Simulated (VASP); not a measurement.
# BeCd2Te3 (R-3m) in VASP: single point with PBE

Aim: the single point of BeCd2Te3 with PBE.

Program: VASP 6.6.1. These are calculated values, not measurements. Logs are shortened: lines on timing, memory, paths and dates and some standing lists are left out, and cuts for length are marked.

## (1) The cell of the first run

It takes space group R-3m (No. 166, trigonal). The conventional cell has a = 7.141 Å, b = 7.141 Å, c = 10.631 Å, α = 90.00°, β = 90.00°, γ = 120.00°. Within 3.6 Å of Be (site symmetry -3m) lie 6 Te at 2.72 Å. Within 3.5 Å of Cd (site symmetry 3m) lie 1 Cd at 2.67 Å and 3 Te at 3.02 Å. Within 3.6 Å of Te (site symmetry 2/m) lie 2 Be at 2.72 Å and 2 Cd at 3.02 Å and 4 Te at 3.57 Å.

The cell was generated, and may not be a known phase.

## (2) Single point, PBE

INCAR

```
PREC     = Accurate       # precision mode
ENCUT    = 600            # plane-wave cutoff, eV
EDIFF    = 1E-6           # SCF threshold, eV
ISMEAR   = 0              # smearing method
SIGMA    = 0.2            # smearing width, eV
LREAL    = False          # projectors in reciprocal space
LASPH    = True           # aspherical terms in the spheres
NELM     = 120            # most SCF steps
ALGO     = Normal         # electronic algorithm
ISIF     = 2              # what is computed and relaxed
LWAVE    = False          # write WAVECAR
LCHARG   = True           # write CHGCAR
GGA      = PE             # functional
LELF     = True           # ELF
LVHAR    = True         
NBANDS   = 31             # bands
GGA_COMPAT= False
```

KPOINTS

```
regular mesh
0
Gamma
  3 3 3
```

POSCAR

```
BeCd2Te3
1.0
    3.5702924692      2.0613093169      3.5436642465
   -3.5702924692      2.0613093169      3.5436642465
    0.0000000000     -4.1226186377      3.5436642443
Be Cd Te
1 2 3
Direct
    0.0000000000      0.0000000000      0.0000000000
    0.6256020272      0.6256020272      0.6256020272
    0.3743979728      0.3743979728      0.3743979728
    0.0000000000      0.5000000000      0.0000000000
    0.5000000000      0.0000000000      0.0000000000
    0.0000000000      0.0000000000      0.5000000000
```

Potentials or basis: VASP PAW PBE potentials, release 64 (Be, Cd, Te).

On the command line:

```bash
$ cat potpaw_PBE.64/Be/POTCAR potpaw_PBE.64/Cd/POTCAR potpaw_PBE.64/Te/POTCAR > POTCAR
$ mpirun -np 1 vasp_std > vasp.out
```

OUTCAR:

```text
PREC = Accurate
   ENCUT = 600
   EDIFF = 1E-6
   ISMEAR = 0
   LREAL = False
   LASPH = True
   NELM = 120
   ISIF = 2
   GGA = PE

 ion  position               nearest neighbor table
   1  0.000  0.000  0.000-   4 2.72   5 2.72   4 2.72   5 2.72   6 2.72   6 2.72
   2  0.626  0.626  0.626-   3 2.67   6 3.02   5 3.02   4 3.02
   3  0.374  0.374  0.374-   2 2.67   6 3.02   5 3.02   4 3.02
   4  0.000  0.500  0.000-   1 2.72   1 2.72   3 3.02   2 3.02   5 3.57   5 3.57   6 3.57   6 3.57

   5  0.500  0.000  0.000-   1 2.72   1 2.72   3 3.02   2 3.02   4 3.57   4 3.57   6 3.57   6 3.57

   6  0.000  0.000  0.500-   1 2.72   1 2.72   3 3.02   2 3.02   4 3.57   5 3.57   4 3.57   5 3.57

  LATTYP: Found a trigonal (rhomboedric) cell.
 ALAT       =     5.4363168329
 COS(alpha) =     0.1373630360

  Lattice vectors:

 A1 = (   3.5702924692,   2.0613093169,   3.5436642465)
 A2 = (  -3.5702924692,   2.0613093169,   3.5436642465)
 A3 = (   0.0000000000,  -4.1226186377,   3.5436642443)

Analysis of symmetry for initial positions (statically):
=====================================================================
 Subroutine PRICEL returns:
 Original cell was already a primitive cell.

 Routine SETGRP: Setting up the symmetry group for a
 trigonal (rhombohedral) supercell.

 Subroutine GETGRP returns: Found 12 space group operations
 (whereof 12 operations were pure point group operations)
 out of a pool of 12 trial point group operations.

The static configuration has the point symmetry D_3d.

Analysis of symmetry for dynamics (positions and initial velocities):
=====================================================================
 Subroutine PRICEL returns:
 Original cell was already a primitive cell.

 Routine SETGRP: Setting up the symmetry group for a
 trigonal (rhombohedral) supercell.

 Subroutine GETGRP returns: Found 12 space group operations
 (whereof 12 operations were pure point group operations)
 out of a pool of 12 trial point group operations.

The dynamic configuration has the point symmetry D_3d.

 Subroutine INISYM returns: Found 12 space group operations
 (whereof 12 operations are pure point group operations),
 and found     1 'primitive' translations

----------------------------------------------------------------------------------------

                                     Primitive cell

  volume of cell :     156.4771

  direct lattice vectors                    reciprocal lattice vectors
     3.570292469  2.061309317  3.543664247     0.140044549  0.080854758  0.094064593
    -3.570292469  2.061309317  3.543664247    -0.140044549  0.080854758  0.094064593
     0.000000000 -4.122618638  3.543664244     0.000000000 -0.161709517  0.094064592

  length of vectors
     5.436316833  5.436316833  5.436316833     0.187077832  0.187077832  0.187077832

  position of ions in fractional coordinates (direct lattice)
     0.000000000  0.000000000  0.000000000
     0.625602027  0.625602027  0.625602027
     0.374397973  0.374397973  0.374397973
     0.000000000  0.500000000  1.000000000
     0.500000000  0.000000000  1.000000000
     0.000000000  0.000000000  0.500000000

  ion indices of the primitive-cell ions
   primitive index   ion index
                 1           1
                 2           2
                 3           3
                 4           4
                 5           5
                 6           6

----------------------------------------------------------------------------------------

 KPOINTS: regular mesh

Automatic generation of k-mesh.
 Grid dimensions read from file:
 generate k-points for:    3    3    3

 Generating k-lattice:

  Cartesian coordinates                     Fractional coordinates (reciprocal lattice)
     0.046681516  0.026951586  0.031354864     0.333333333 -0.000000000 -0.000000000
    -0.046681516  0.026951586  0.031354864    -0.000000000  0.333333333 -0.000000000
     0.000000000 -0.053903172  0.031354864    -0.000000000 -0.000000000  0.333333333

  Length of vectors
     0.062359277  0.062359277  0.062359277

  Shift w.r.t. Gamma in fractional coordinates (k-lattice)
     0.000000000  0.000000000  0.000000000

 Subroutine IBZKPT returns following result:
 ===========================================

 Found      6 irreducible k-points:

 Following reciprocal coordinates:
            Coordinates               Weight
  0.000000  0.000000  0.000000      1.000000
  0.333333 -0.000000  0.000000      6.000000
  0.333333  0.333333  0.000000      6.000000
 -0.333333  0.333333  0.000000      6.000000
  0.333333  0.333333  0.333333      2.000000
 -0.333333  0.333333  0.333333      6.000000
   k-points           NKPTS =      6   k-points in BZ     NKDIM =      6   number of bands    NBANDS=     31
   number of dos      NEDOS =    301   number of ions     NIONS =      6
   total plane-waves  NPLWV = 110592
   dimension x,y,z NGX =    48 NGY =   48 NGZ =   48
   dimension x,y,z NGXF=    96 NGYF=   96 NGZF=   96
   ions per type =               1   2   3
   NGX,Y,Z   is equivalent  to a cutoff of  14.68, 14.68, 14.68 a.u.
   NGXF,Y,Z  is equivalent  to a cutoff of  29.36, 29.36, 29.36 a.u.
 SYSTEM =  unknown system
   PREC   = accura    normal or accurate (medium, high low for compatibility)
   ISTART =      0    job   : 0-new  1-cont  2-samecut
   ICHARG =      2    charge: 1-file 2-atom 10-const
   ISPIN  =      1    spin polarized calculation?
   LNONCOLLINEAR =      F non collinear calculations
   LSORBIT =      F    spin-orbit coupling
   LASPH  =      T    aspherical Exc in radial PAW
   ENCUT  =  600.0 eV  44.10 Ry    6.64 a.u.  10.86 10.86 10.86*2*pi/ulx,y,z
   NELM   =    120;   NELMIN=  2; NELMDL= -5     # of ELM steps
   EDIFF  = 0.1E-05   stopping-criterion for ELM
   LREAL  =      F    real-space projection
   EDIFFG = 0.1E-04   stopping-criterion for IOM
   NSW    =      0    number of steps for IOM
   IBRION =     -1    ionic relax: 0-MD 1-quasi-New 2-CG
   NFREE  =      0    steps in history (QN), initial steepest desc. (CG)
   ISIF   =      2    stress and relaxation
   ISYM   =      2    0-nonsym 1-usesym 2-fastsym
   POTIM  = 0.5000    time-step for ionic-motion
   TEBEG  =    0.0;   TEEND  =   0.0 temperature during run
   PSTRESS=    0.0 pullay stress
   NELECT =      44.0000    total number of electrons
   NUPDOWN=      -1.0000    fix difference up-down
   EMIN   =  10.00;   EMAX   =-10.00  energy-range for DOS
   EFERMI =   0.00;   METHOD = LEGACY
   ISMEAR =     0;   SIGMA  =   0.20  broadening in eV -4-tet -1-fermi 0-gaus
   EFERMI_NEDOS =   21; number of points for ismear=-14 and -15
   IALGO  =     38    algorithm
   IMIX   =      4    mixing-type and parameters
     AMIX     =   0.40;   BMIX     =  1.00
     AMIX_MAG =   1.60;   BMIX_MAG =  1.00
  volume/ion in A,a.u.               =      26.08       175.99
  Fermi-wavevector in a.u.,A,eV,Ry     =   1.072528  2.026785 15.651015  1.150317
  Thomas-Fermi vector in A             =   2.208301
   LORBIT       =      0    0 simple, 1 ext, 2 COOP (PROOUT), +10 PAW based schemes
   GGA     = PE    functional components
   LHFCALC =     F    Hartree Fock is set to
   AEXX    =    0.0000 exact exchange contribution
   IVDW    =     0    specifies the selected vdW correction
   LEPSILON=     F    determine dielectric tensor
   LRPA    =     F    only Hartree local field effects (RPA)
 non-spin polarized calculation
 Gauss-broadening in eV      SIGMA  =   0.20
  energy-cutoff  :      600.00
  volume of cell :      156.48
 maximum number of plane-waves:      5264
 NGX is ok and might be reduce to    48

 number of electron      44.0000007 magnetization

 Free energy of the ion-electron system (eV)
  ---------------------------------------------------
  ext. energy  EPLUGINS =         0.00000000
  ---------------------------------------------------
  free energy    TOTEN  =       -13.96874070 eV

  energy without entropy =      -13.91296516  energy(sigma->0) =      -13.94085293

 E-fermi :   4.6932     XC(G=0):  -9.7000

 val. band max:        4.5964825663   @ k =   0.0000   0.0000   0.0000
 cond. band min:       4.7142835228   @ k =   0.0000   0.0000   0.0000
 fundamental gap:      0.1178009565
 Fermi energy:         4.6932156632

 k-point     1 :       0.0000    0.0000    0.0000
  band No.  band energies     occupation
      1      -7.7288      2.00000
      2      -5.5800      2.00000
      3      -5.5800      2.00000
      4      -4.2819      2.00000
      5      -4.0581      2.00000
      6      -4.0581      2.00000
[... 23 lines left out ...]
     30      10.0793      0.00000
     31      10.0793      0.00000

 k-point     2 :       0.3333   -0.0000    0.0000
  band No.  band energies     occupation
      1      -7.3677      2.00000
      2      -6.1981      2.00000
      3      -5.6366      2.00000
      4      -4.3086      2.00000
      5      -4.0132      2.00000
      6      -3.8302      2.00000
[... 23 lines left out ...]
     30       9.8634      0.00000
     31       9.9688      0.00000

 k-point     3 :       0.3333    0.3333    0.0000
  band No.  band energies     occupation
      1      -7.1555      2.00000
      2      -6.1186      2.00000
      3      -5.9462      2.00000
      4      -4.3199      2.00000
      5      -3.9202      2.00000
      6      -3.8749      2.00000
[... 23 lines left out ...]
     30      10.4280      0.00000
     31      11.0391      0.00000

 k-point     4 :      -0.3333    0.3333    0.0000
  band No.  band energies     occupation
      1      -6.9427      2.00000
      2      -6.5044      2.00000
      3      -5.8502      2.00000
      4      -4.2885      2.00000
      5      -3.9667      2.00000
      6      -3.9036      2.00000
[... 23 lines left out ...]
     30      10.2682      0.00000
     31      10.7005      0.00000

 k-point     5 :       0.3333    0.3333    0.3333
  band No.  band energies     occupation
      1      -7.1374      2.00000
      2      -5.9508      2.00000
      3      -5.9508      2.00000
      4      -4.3309      2.00000
      5      -3.8956      2.00000
      6      -3.8956      2.00000
[... 23 lines left out ...]
     30      11.0859      0.00000
     31      11.0859      0.00000

 k-point     6 :      -0.3333    0.3333    0.3333
  band No.  band energies     occupation
      1      -6.8127      2.00000
      2      -6.4277      2.00000
      3      -5.9506      2.00000
      4      -4.2540      2.00000
      5      -4.0026      2.00000
      6      -3.9355      2.00000
[... 23 lines left out ...]
     30       9.5936      0.00000
     31      10.5761      0.00000

------------------------ aborting loop because EDIFF is reached ----------------------------------------

  FORCE on cell =-STRESS in cart. coord.  units (eV):
  Direction    XX          YY          ZZ          XY          YZ          ZX
  --------------------------------------------------------------------------------------
  -------------------------------------------------------------------------------------
  Total        0.2560455      0.2560455      0.1521406     -0.0000000      0.0000000      0.0000000
  in kB        2.6216631      2.6216631      1.5577761     -0.0000000      0.0000000      0.0000000
  external PRESSURE =       2.2670341 kB  Pullay stress =       0.0000000 kB

 VOLUME and BASIS-vectors are now :
 -----------------------------------------------------------------------------
  energy-cutoff  :      600.00
  volume of cell :      156.48
      direct lattice vectors                 reciprocal lattice vectors
     3.570292469  2.061309317  3.543664247     0.140044549  0.080854758  0.094064593
    -3.570292469  2.061309317  3.543664247    -0.140044549  0.080854758  0.094064593
     0.000000000 -4.122618638  3.543664244     0.000000000 -0.161709517  0.094064592

 POSITION                                       TOTAL-FORCE (eV/Angst)
 -----------------------------------------------------------------------------------
      0.00000      0.00000      0.00000         0.000000     -0.000000      0.000000
      0.00000     -0.00000      6.65077        -0.000000     -0.000000      0.013063
      0.00000     -0.00000      3.98022        -0.000000      0.000000     -0.013063
     -1.78515      1.03065      1.77183        -0.000000      0.000000      0.000000
      1.78515      1.03065      1.77183        -0.000000     -0.000000      0.000000
      0.00000     -2.06131      1.77183        -0.000000      0.000000      0.000000
 -----------------------------------------------------------------------------------
    total drift:                               -0.000000      0.000000     -0.000000

  FREE ENERGIE OF THE ION-ELECTRON SYSTEM (eV)
  ---------------------------------------------------
  free  energy   TOTEN  =       -13.9687406977 eV

  energy  without entropy=      -13.9129651619  energy(sigma->0) =      -13.94085293
```

Run time: 53 s. Hardware: 1 thread of Intel Xeon (Emerald Rapids), shared host; peak memory 0.33 GiB.

What came out:

| Item | Value |
| --- | --- |
| Free energy | -13.9687 eV |
| Pressure | 0.2 GPa |
| Largest force | 0.013 eV/Å |
| Band gap on the k mesh | zero (bands 22 and 23 overlap by 0.79 eV) |

Forces on the atoms (eV/Å):
```
Be   0.000  0.000  0.000
Cd   0.000  0.000  0.013
Cd   0.000  0.000 -0.013
Te   0.000  0.000  0.000
Te   0.000  0.000  0.000
Te   0.000  0.000  0.000
```

Stress tensor (GPa, compression positive):
```
0.26 0.00 0.00
0.00 0.26 0.00
0.00 0.00 0.16
```

Caveat: the k points lie up to 0.39 Å⁻¹ apart, too coarse for converged energies and pressures of a metal; semilocal functionals underestimate gaps, and a narrow one can read as zero; spin-orbit coupling is left out, which moves the levels of the heavy elements.

The gap in the log of VASP goes by the Fermi energy; the results here count the filled bands.